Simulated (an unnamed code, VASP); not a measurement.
Two plane-wave programs on Mg2C

INCAR

```
SYSTEM = Mg2C
PREC = Accurate
ENCUT = 600
EDIFF = 1E-7
ISMEAR = 0
SIGMA = 0.02
LREAL = .FALSE.
LASPH = .TRUE.
NELM = 120
ALGO = Normal
ISIF = 3
LWAVE = .FALSE.
LCHARG = .FALSE.
GGA = PE
IBRION = 2
NSW = 100
EDIFFG = -0.01
GGA_COMPAT = .FALSE.
NELMIN = 4
```

The input KPOINTS:

```
regular mesh
0
G
  8 8 8
  0 0 0
```

File POSCAR:

```
Mg2C
1.0
    0.0000000000      2.7305525741      2.7305525741
    2.7305525741      0.0000000000      2.7305525741
    2.7305525741      2.7305525741      0.0000000000
Mg C
2 1
Direct
    0.2500000000      0.2500000000      0.2500000000
    0.7500000000      0.7500000000      0.7500000000
    0.0000000000      0.0000000000      0.0000000000
```

Input for the unnamed code:

```yaml
crystal:
  lattice:
    - [0.0, 2.7305525741, 2.7305525741]
    - [2.7305525741, 0.0, 2.7305525741]
    - [2.7305525741, 2.7305525741, 0.0]
  atoms:
    - { symbol: Mg, position: [0.25, 0.25, 0.25] }
    - { symbol: Mg, position: [0.75, 0.75, 0.75] }
    - { symbol: C, position: [0.0, 0.0, 0.0] }
basis:
  ecutwfc: 420
kpoints:
  mp_grid: { grid: [8, 8, 8] }
hamiltonian:
  xc: pbe
scf:
  occupations: { method: gaussian, width: 0.02 }
output:
  forces: true
  stress: true
  eigenvalues: true
  write_density: true
  write_potential: true
  elf: true
  volumetric_format: npy
relax:
  adjacent_minimum: "off"
  f_tol: 0.01
  max_steps: 80
  cell: { stress_tol: 0.05 }
```

Change from the starting cell: species swapped into the Si2Ir type (Fm-3m, No. 225).

Alike in both runs: task relaxation of cell and atoms; functional PBE; k mesh 8 × 8 × 8; occupations gaussian, width 0.02 eV; no spin polarisation.

```csv
,VASP,unnamed code
version,VASP 6.6.1,unnamed code
potentials or method,"VASP PAW PBE potentials, release 64 (Mg, C), cutoff 600 eV","scalar-relativistic, plane waves, PAW"
valence electrons in the cell,8,24
```

VASP gave:

```
gap on the k mesh at the Fermi level, each at its own relaxed structure (eV) : 0.74
relaxed volume (Å³/atom)                                                     : 13.53
relaxed cell length with the largest relative difference (Å)                 : 3.857
```

Problem. Which values does the unnamed code return?

Solution. gap on the k mesh at the Fermi level, each at its own relaxed structure (eV): 0.74; relaxed volume (Å³/atom): 13.57; relaxed cell length with the largest relative difference (Å): 3.861.

VASP's potentials hold 8 valence electrons a cell and the unnamed code's 24, so a difference there can come from the potentials and not from the codes.

Time and hardware:

|  | unnamed code | VASP |
| --- | --- | --- |
| wall time | 3.2 s | not given |
| run on | 1 thread | 1 core |
| processor | Arm Neoverse V2 | Intel Xeon 8259CL |
| launch command | `dft run input.yaml --threads 1 --pin off --max-ram 2560MiB --backend cpu --events-out ev --progress --plain --runs-dir out` | `mpirun -np 1 vasp_std > vasp.out` |

Each time is that of a single run on a host shared with other jobs, which can slow it. The unnamed code's time covers its whole relaxation, of 3 steps. The unnamed code was a development build.
